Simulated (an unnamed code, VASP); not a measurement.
## Two plane-wave programs on SiSn2Ge3

```
Si Sn Ge
1.0
     5.49063    0.00000    0.00000
    -2.74531    4.75502    0.00000
     0.00000    0.00000    5.44639
Si Sn Ge
1 2 3
Direct
  0.00000 0.00000 0.00000
  0.66667 0.33333 0.00000
  0.33333 0.66667 0.00000
  0.00000 0.50000 0.50000
  0.50000 0.00000 0.50000
  0.50000 0.50000 0.50000
```

Change from the starting cell: species swapped into the YbB2Ru3 type (P6/mmm, No. 191).

Alike in both runs: functional PBE; k mesh 6 × 6 × 4; occupations gaussian, width 0.1 eV; no spin polarisation.

The unnamed code relaxed the structure, and its values are those at the end. VASP's run is a single point on that final structure, the one shown.

```csv
,VASP,unnamed code
version,VASP 6.6.1,unnamed code
potentials or method,"VASP PAW PBE potentials, release 64 (Si, Sn_d, Ge_d)","scalar-relativistic, plane waves, PAW"
plane-wave cutoff (eV),520,420
valence electrons in the cell,74,74
```

|  | VASP | unnamed code | unnamed code less VASP |
| --- | --- | --- | --- |
| gap on the k mesh at the Fermi level (eV) | none | none | - |
| pressure (GPa) | 0.0 | 0.0 | +0.04 |

A gap of «none» marks a metal or a gap that the smearing closes.

Cost of the runs:

|  | unnamed code | VASP |
| --- | --- | --- |
| wall time | 100 s | not given |
| run on | 1 thread | 1 core |
| processor | Intel Xeon at 2.5 GHz (Skylake/Cascade Lake) | Intel Xeon 6975P-C (Granite Rapids) |
| launch command | `dft run input.yaml --threads 1 --pin off --max-ram 2560MiB --backend cpu --events-out ev --progress --plain --runs-dir out` | `mpirun -np 1 vasp_std > vasp.out` |

Each time is that of a single run on a host shared with other jobs, which can slow it. The unnamed code's time covers its whole relaxation, of 5 steps. The unnamed code was a development build.
